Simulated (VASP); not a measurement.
Here is a VASP 6.6.1 calculation.

The input INCAR:

```
SYSTEM = Hf4Si4HO16
PREC = Accurate ; ENCUT = 520
EDIFF = 1E-6 ; ISMEAR = -1
SIGMA = 0.01 ; LREAL = .FALSE.
LASPH = .TRUE. ; NELM = 120
ALGO = Normal ; ISIF = 2
LWAVE = .FALSE. ; LCHARG = .TRUE.
GGA = PE ; LELF = .TRUE.
LVHAR = .TRUE. ; NELECT = 152.0
NBANDS = 94 ; GGA_COMPAT = .FALSE.
```

Contents of KPOINTS:

```
Automatic mesh
0
Gamma
  1 1 1
  0.25 0.25 0.25
```

The input POSCAR:

```
Hf4Si4HO16
1.0
    6.6465279200      0.0000000000      0.0000000000
    0.0000000000      6.6465279200      0.0000000000
    0.0000000000      0.0000000000      6.0147349600
Hf Si O H
4 4 16 1
Direct
   -0.0051738388     -0.0028412303     -0.0130307798
    0.4981891078      0.5049966223      0.4977819931
    0.0042047972      0.5146431878      0.2429231611
    0.4989267187     -0.0006420208      0.7478234302
   -0.0006968934      0.4964146615      0.7457078119
    0.4950841820     -0.0014597111      0.2441150591
   -0.0033305637     -0.0124912864      0.5040432391
    0.5006741904      0.4989704712     -0.0040817796
    0.0087218273      0.8231600587      0.3069140285
    0.5051445337      0.3161232855      0.8120199069
    0.1810643707      0.4905968233      0.5604787250
    0.6797324950     -0.0079608596      0.0625783149
    0.3065417583      0.0146098825      0.0700583409
    0.8156474471      0.5116978301      0.5644354233
   -0.0561697986      0.1870548935      0.3340480828
    0.4904079055      0.6854725216      0.8169819587
    0.3162254142      0.4914315701      0.1785680194
    0.8143400138     -0.0193295541      0.6818073684
    0.0096993685      0.6836956283      0.9248327372
    0.5284428903      0.1844907181      0.4226252090
   -0.0060076667      0.3142296539      0.9315163952
    0.4887046735      0.8175403690      0.4278531438
    0.1843106545      0.0111049326      0.6710716257
    0.6863239480      0.5055098655      0.1767492495
    0.7930139747      0.2041985842      0.3519267283
```

Potentials or basis: VASP PAW PBE potentials, release 64 (Hf_pv, Si, O, H).

The run is started by

```bash
$ cat potpaw_PBE.64/Hf_pv/POTCAR potpaw_PBE.64/Si/POTCAR potpaw_PBE.64/O/POTCAR potpaw_PBE.64/H/POTCAR > POTCAR
$ mpirun -np 1 vasp_std > vasp.out
```

Estimate the largest force.

0.201 eV/Å.

Forces on the atoms (eV/Å):
```
Hf   0.044 -0.070 -0.028
Hf   0.072 -0.039  0.013
Hf  -0.051  0.111 -0.038
Hf  -0.037  0.062 -0.007
Si  -0.020  0.020  0.023
Si  -0.036  0.011 -0.005
Si   0.018 -0.014 -0.038
Si   0.026 -0.024  0.003
O   -0.029 -0.144 -0.115
O   -0.025 -0.138 -0.127
O    0.128  0.003 -0.154
O    0.116 -0.009 -0.151
O   -0.139 -0.035 -0.112
O   -0.128 -0.023 -0.114
O    0.064  0.073 -0.091
O   -0.015  0.128 -0.152
O   -0.106  0.022  0.143
O   -0.110  0.007  0.154
O    0.006  0.128  0.143
O    0.005  0.108  0.122
O    0.014 -0.122  0.135
O    0.006 -0.126  0.156
O    0.141  0.005  0.133
O    0.122  0.022  0.112
H   -0.065  0.045 -0.005
```

Caveat: the cell carries a net charge on a neutralising background, which shifts energy and pressure.

Run time: the PBE single point behind this (25 atoms in its input) needed 3.4 min of wall time on one MPI rank of Intel Xeon 8481C. The host was shared with other jobs.
